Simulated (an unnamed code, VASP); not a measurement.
**Hf3SiMo in VASP and in the unnamed code**

INCAR

```
ALGO = Normal
EDIFF = 1E-7
EDIFFG = -0.04
ENCUT = 600
GGA = PE
IBRION = 2
ISIF = 3
ISMEAR = 0
LASPH = T
LCHARG = F
LREAL = F
LWAVE = F
NELM = 100
NSW = 90
PREC = Accurate
SIGMA = 0.1
```

Contents of KPOINTS:

```
k-points
0
Gamma
  4 4 4
```

POSCAR

```
Hf3SiMo
1.0
    4.4678130600      0.0000000000      0.0000000000
    0.0000000000      4.4678130600      0.0000000000
    0.0000000000      0.0000000000      4.4678130600
Hf Si Mo
3 1 1
Direct
    0.0000000000      0.5000000000      0.5000000000
    0.5000000000      0.0000000000      0.5000000000
    0.5000000000      0.5000000000      0.0000000000
    0.5000000000      0.5000000000      0.5000000000
    0.0000000000      0.0000000000      0.0000000000
```

Input for the unnamed code:

```yaml
crystal:
  lattice:
    - [4.46781306, 0.0, 0.0]
    - [0.0, 4.46781306, 0.0]
    - [0.0, 0.0, 4.46781306]
  atoms:
    - { symbol: Hf, position: [0.0, 0.5, 0.5] }
    - { symbol: Hf, position: [0.5, 0.0, 0.5] }
    - { symbol: Hf, position: [0.5, 0.5, 0.0] }
    - { symbol: Si, position: [0.5, 0.5, 0.5] }
    - { symbol: Mo, position: [0.0, 0.0, 0.0] }
basis:
  ecutwfc: 420
kpoints:
  mp_grid: { grid: [4, 4, 4] }
hamiltonian:
  xc: pbe
scf:
  occupations: { method: gaussian, width: 0.1 }
  lower_state_search: "off"
output:
  forces: true
  stress: true
  eigenvalues: true
relax:
  adjacent_minimum: "off"
  f_tol: 0.04
  max_steps: 70
  cell: { stress_tol: 0.4 }
```

Change from the starting cell: species swapped into the Sc3TlB type (Pm-3m, No. 221).

Alike in both runs: task relaxation of cell and atoms; functional PBE; k mesh 4 × 4 × 4; occupations gaussian, width 0.1 eV; no spin polarisation.

|  | VASP | unnamed code |
| --- | --- | --- |
| version | VASP 6.6.1 | unnamed code |
| potentials or method | VASP PAW PBE potentials, release 64 (Hf_pv, Si, Mo_sv), cutoff 600 eV | scalar-relativistic, plane waves, PAW |
| valence electrons in the cell | 48 | 96 |

The unnamed code gave:

| Quantity | Value |
| --- | --- |
| gap on the k mesh at the Fermi level, each at its own relaxed structure (eV) | none |
| relaxed volume (Å³/atom) | 22.38 |
| relaxed cell length with the largest relative difference (Å) | 4.819 |

Q: What did VASP give for the same quantities?

A: gap on the k mesh at the Fermi level, each at its own relaxed structure (eV): none; relaxed volume (Å³/atom): 22.40; relaxed cell length with the largest relative difference (Å): 4.820.

A gap of «none» marks a metal or a gap that the smearing closes. VASP's potentials hold 48 valence electrons a cell and the unnamed code's 96, so a difference there can come from the potentials and not from the codes.

Spin-orbit coupling is off throughout. Noted on VASP's run: the volume moved by over 15 %.

Run times:

- unnamed code: 18 s of wall time on 1 thread of an Arm Neoverse V2, started by `dft run input.yaml --threads 1 --pin off --max-ram 2560MiB --backend cpu --events-out ev --progress --plain --runs-dir out`.

Each run was timed once on a shared host, so it is rough. The unnamed code's time covers its whole relaxation, of 5 steps. The unnamed code was a development build.
